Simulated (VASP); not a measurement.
# In2GaAs3 (P3m1) in VASP: single point with PBE

Aim: the single point of In2GaAs3 with PBE.

All numbers are computed with VASP 6.6.1; they aren't measurements. Logs are shortened: lines on timing, memory, paths and dates and some standing lists are left out, and cuts for length are marked.

## Step 1: The cell of the first run

The structure is trigonal, space group P3m1 (No. 156). Conventional cell: a = 4.263 Å, b = 4.263 Å, c = 21.089 Å, α = 90.00°, β = 90.00°, γ = 120.00°. Within 3.5 Å of In (site symmetry 3m) lie 4 As at 2.64 to 2.67 Å. Within 3.5 Å of In (site symmetry 3m) lie 4 As at 2.64 to 2.69 Å. In (site symmetry 3m) has 4 As at 2.64 to 2.67 Å within 3.5 Å. In (site symmetry 3m) has 4 As at 2.64 to 2.67 Å within 3.5 Å. Within 3.3 Å of Ga (site symmetry 3m) lie 4 As at 2.50 to 2.58 Å. Ga (site symmetry 3m) has 4 As at 2.51 to 2.58 Å within 3.3 Å. Within 3.4 Å of As (site symmetry 3m) lie 3 Ga at 2.58 Å and 1 In at 2.69 Å. As (site symmetry 3m) has 1 Ga at 2.50 Å and 3 In at 2.64 Å within 3.3 Å.

## Step 2: Single point, PBE

INCAR

```
PREC = Accurate ; ENCUT = 500
EDIFF = 1E-6 ; ISMEAR = -1
SIGMA = 0.15 ; LREAL = F
LASPH = T ; NELM = 120
ALGO = Normal ; ISIF = 2
LWAVE = F ; LCHARG = F
GGA = PE ; NBANDS = 66
GGA_COMPAT = F
```

KPOINTS

```
Automatic mesh
0
Gamma
  12 12 2
```

POSCAR

```
In2GaAs3
1.0
    4.2626496879      0.0000000289      0.0000000000
   -2.1313248689      3.6915629027      0.0000000000
    0.0000000000      0.0000000000     21.0892704530
In Ga As
4 2 6
Direct
    0.3333333333      0.6666666667      0.6641166606
    0.3333333333      0.6666666667      0.0087623130
    0.6666666667      0.3333333333      0.4918179119
    0.6666666667      0.3333333333      0.8364179851
    0.3333333333      0.6666666667      0.3277403740
    0.6666666667      0.3333333333      0.1723660653
    0.3333333333      0.6666666667      0.1360956467
    0.3333333333      0.6666666667      0.4464558944
    0.3333333333      0.6666666667      0.7908930096
    0.6666666667      0.3333333333      0.2915967892
    0.6666666667      0.3333333333      0.6186502621
    0.6666666667      0.3333333333      0.9630850883
```

Potentials or basis: VASP PAW PBE potentials, release 64 (In_d, Ga_d, As).

Command:

```
cat potpaw_PBE.64/In_d/POTCAR potpaw_PBE.64/Ga_d/POTCAR potpaw_PBE.64/As/POTCAR > POTCAR
mpirun -np 1 vasp_std > vasp.out
```

OUTCAR:

```text
PREC = Accurate
   ENCUT = 500
   EDIFF = 1E-6
   ISMEAR = -1
   LREAL = F
   LASPH = T
   NELM = 120
   ISIF = 2
   GGA = PE

 ion  position               nearest neighbor table
   1  0.333  0.667  0.664-  11 2.64  11 2.64  11 2.64   9 2.67
   2  0.333  0.667  0.009-  12 2.64  12 2.64  12 2.64   7 2.69
   3  0.667  0.333  0.492-   8 2.64   8 2.64   8 2.64  11 2.67
   4  0.667  0.333  0.836-   9 2.64   9 2.64   9 2.64  12 2.67
   5  0.333  0.667  0.328-   8 2.50  10 2.58  10 2.58  10 2.58
   6  0.667  0.333  0.172-  10 2.51   7 2.58   7 2.58   7 2.58
   7  0.333  0.667  0.136-   6 2.58   6 2.58   6 2.58   2 2.69
   8  0.333  0.667  0.446-   5 2.50   3 2.64   3 2.64   3 2.64
   9  0.333  0.667  0.791-   4 2.64   4 2.64   4 2.64   1 2.67
  10  0.667  0.333  0.292-   6 2.51   5 2.58   5 2.58   5 2.58
  11  0.667  0.333  0.619-   1 2.64   1 2.64   1 2.64   3 2.67
  12  0.667  0.333  0.963-   2 2.64   2 2.64   2 2.64   4 2.67

  LATTYP: Found a hexagonal cell.
 ALAT       =     4.2626496879
 C/A-ratio  =     4.9474556900

  Lattice vectors:

 A1 = (   4.2626496879,   0.0000000289,   0.0000000000)
 A2 = (  -2.1313248689,   3.6915629027,   0.0000000000)
 A3 = (   0.0000000000,   0.0000000000,  21.0892704530)

Analysis of symmetry for initial positions (statically):
=====================================================================
 Subroutine PRICEL returns:
 Original cell was already a primitive cell.

 Routine SETGRP: Setting up the symmetry group for a
 hexagonal supercell.

 Subroutine GETGRP returns: Found  6 space group operations
 (whereof  6 operations were pure point group operations)
 out of a pool of 24 trial point group operations.

The static configuration has the point symmetry C_3v.

Analysis of symmetry for dynamics (positions and initial velocities):
=====================================================================
 Subroutine PRICEL returns:
 Original cell was already a primitive cell.

 Routine SETGRP: Setting up the symmetry group for a
 hexagonal supercell.

 Subroutine GETGRP returns: Found  6 space group operations
 (whereof  6 operations were pure point group operations)
 out of a pool of 24 trial point group operations.

The dynamic configuration has the point symmetry C_3v.

 Subroutine INISYM returns: Found  6 space group operations
[... 124 lines left out ...]
   ISYM   =      2    0-nonsym 1-usesym 2-fastsym
   POTIM  = 0.5000    time-step for ionic-motion
   TEBEG  =    0.0;   TEEND  =   0.0 temperature during run
   PSTRESS=    0.0 pullay stress
   NELECT =     108.0000    total number of electrons
   NUPDOWN=      -1.0000    fix difference up-down
   EMIN   =  10.00;   EMAX   =-10.00  energy-range for DOS
   EFERMI =   0.00;   METHOD = LEGACY
   ISMEAR =    -1;   SIGMA  =   0.15  broadening in eV -4-tet -1-fermi 0-gaus
   EFERMI_NEDOS =   21; number of points for ismear=-14 and -15
   IALGO  =     38    algorithm
   IMIX   =      4    mixing-type and parameters
     AMIX     =   0.40;   BMIX     =  1.00
     AMIX_MAG =   1.60;   BMIX_MAG =  1.00
  volume/ion in A,a.u.               =      27.65       186.62
  Fermi-wavevector in a.u.,A,eV,Ry     =   1.126071  2.127965 17.252661  1.268035
  Thomas-Fermi vector in A             =   2.262751
   LORBIT       =      0    0 simple, 1 ext, 2 COOP (PROOUT), +10 PAW based schemes
   GGA     = PE    functional components
   LHFCALC =     F    Hartree Fock is set to
   AEXX    =    0.0000 exact exchange contribution
   IVDW    =     0    specifies the selected vdW correction
   LEPSILON=     F    determine dielectric tensor
   LRPA    =     F    only Hartree local field effects (RPA)
 non-spin polarized calculation
  energy-cutoff  :      500.00
  volume of cell :      331.86
 maximum number of plane-waves:      8478
 NGX is ok and might be reduce to    32
   NGX = 15   NGY = 15   NGZ = 77

 number of electron     108.0000007 magnetization

 Free energy of the ion-electron system (eV)
  ---------------------------------------------------
  ext. energy  EPLUGINS =         0.00000000
  ---------------------------------------------------
  free energy    TOTEN  =       -47.02362515 eV

  energy without entropy =      -46.99156814  energy(sigma->0) =      -47.00759665

 E-fermi :   4.0811     XC(G=0):  -8.9609

 val. band max:        3.8759121358   @ k =   0.0000   0.0000   0.0000
 cond. band min:       4.2836383908   @ k =   0.0000   0.0000   0.5000
 fundamental gap:      0.4077262549
 Fermi energy:         4.0810724822

 k-point     1 :       0.0000    0.0000    0.0000
  band No.  band energies     occupation
      1     -11.0599      2.00000
      2     -11.0122      2.00000
      3     -11.0122      2.00000
      4     -11.0044      2.00000
      5     -10.9733      2.00000
      6     -10.9733      2.00000
[... 1645 lines left out ...]
     65       8.2471      0.00000
     66       8.4498      0.00000

 [... further k-points ...]

------------------------ aborting loop because EDIFF is reached ----------------------------------------

  FORCE on cell =-STRESS in cart. coord.  units (eV):
  Direction    XX          YY          ZZ          XY          YZ          ZX
  --------------------------------------------------------------------------------------
  -------------------------------------------------------------------------------------
  Total        0.1704502      0.1704502      0.1612388      0.0000000     -0.0000000     -0.0000000
  in kB        0.8229181      0.8229181      0.7784465      0.0000000     -0.0000000     -0.0000000
  external PRESSURE =       0.8080942 kB  Pullay stress =       0.0000000 kB

 VOLUME and BASIS-vectors are now :
 -----------------------------------------------------------------------------
  energy-cutoff  :      500.00
  volume of cell :      331.86
      direct lattice vectors                 reciprocal lattice vectors
     4.262649688  0.000000029  0.000000000     0.234595866  0.135443989  0.000000000
    -2.131324869  3.691562903  0.000000000    -0.000000002  0.270887974  0.000000000
     0.000000000  0.000000000 21.089270453     0.000000000  0.000000000  0.047417477

 POSITION                                       TOTAL-FORCE (eV/Angst)
 -----------------------------------------------------------------------------------
     -0.00000      2.46104     14.00574         0.000000      0.000000     -0.000022
     -0.00000      2.46104      0.18479         0.000000     -0.000000      0.002119
      2.13132      1.23052     10.37208         0.000000     -0.000000     -0.000680
      2.13132      1.23052     17.63945         0.000000     -0.000000      0.000946
     -0.00000      2.46104      6.91181        -0.000000     -0.000000     -0.003232
      2.13132      1.23052      3.63507        -0.000000     -0.000000     -0.001764
     -0.00000      2.46104      2.87016         0.000000      0.000000     -0.004967
     -0.00000      2.46104      9.41543         0.000000     -0.000000      0.006748
     -0.00000      2.46104     16.67936         0.000000     -0.000000     -0.000298
      2.13132      1.23052      6.14956         0.000000     -0.000000      0.001920
      2.13132      1.23052     13.04688         0.000000     -0.000000     -0.000095
      2.13132      1.23052     20.31076         0.000000     -0.000000     -0.000674
 -----------------------------------------------------------------------------------
    total drift:                               -0.000000     -0.000000      0.000028

  FREE ENERGIE OF THE ION-ELECTRON SYSTEM (eV)
  ---------------------------------------------------
  free  energy   TOTEN  =       -47.0236251502 eV

  energy  without entropy=      -46.9915681427  energy(sigma->0) =      -47.00759665
```

stdout:

```text
POSCAR found type information on POSCAR InGaAs
 POSCAR found :  3 types and      12 ions
 scaLAPACK will be used
 LDA part: xc-table for (Slater+PW92), standard interpolation
 POSCAR, INCAR and KPOINTS ok, starting setup
 FFT: planning ... GRIDC
 FFT: planning ... GRID_SOFT
 FFT: planning ... GRID
 WAVECAR not read
 entering main loop
```

It took 15 min on 1 thread of Intel Xeon 8259CL, shared host; peak memory 0.84 GiB.

Results:

| Item | Value |
| --- | --- |
| Free energy | -47.0236 eV |
| Pressure | 0.1 GPa |
| Largest force | 0.007 eV/Å |
| Band gap on the k mesh | zero (filled and empty bands touch) |

Forces in eV/Å, atoms in the order of the input:
```
In   0.000  0.000  0.000
In   0.000  0.000  0.002
In   0.000  0.000 -0.001
In   0.000  0.000  0.001
Ga   0.000  0.000 -0.003
Ga   0.000  0.000 -0.002
As   0.000  0.000 -0.005
As   0.000  0.000  0.007
As   0.000  0.000  0.000
As   0.000  0.000  0.002
As   0.000  0.000  0.000
As   0.000  0.000 -0.001
```

Levels at points of the mesh, in eV from the Fermi level:
```
           k point  band 52  band 53  band 54  band 55  band 56  band 57
(0.00, 0.00, 0.00)    -0.48    -0.47    -0.22    -0.22    -0.21     0.65
(0.50, 0.00, 0.00)    -1.70    -1.57    -1.23     0.74     0.76     1.01
(0.00, 0.00, 0.50)    -0.37    -0.26    -0.26    -0.22     0.20     0.60
(0.50, 0.00, 0.50)    -1.92    -1.39    -1.30     0.81     0.97     1.19
```

Caveat: semilocal functionals underestimate gaps, and a narrow one can read as zero; spin-orbit coupling is left out, which moves the levels of the heavy elements.

The gap in the log of VASP goes by the Fermi energy; the results here count the filled bands.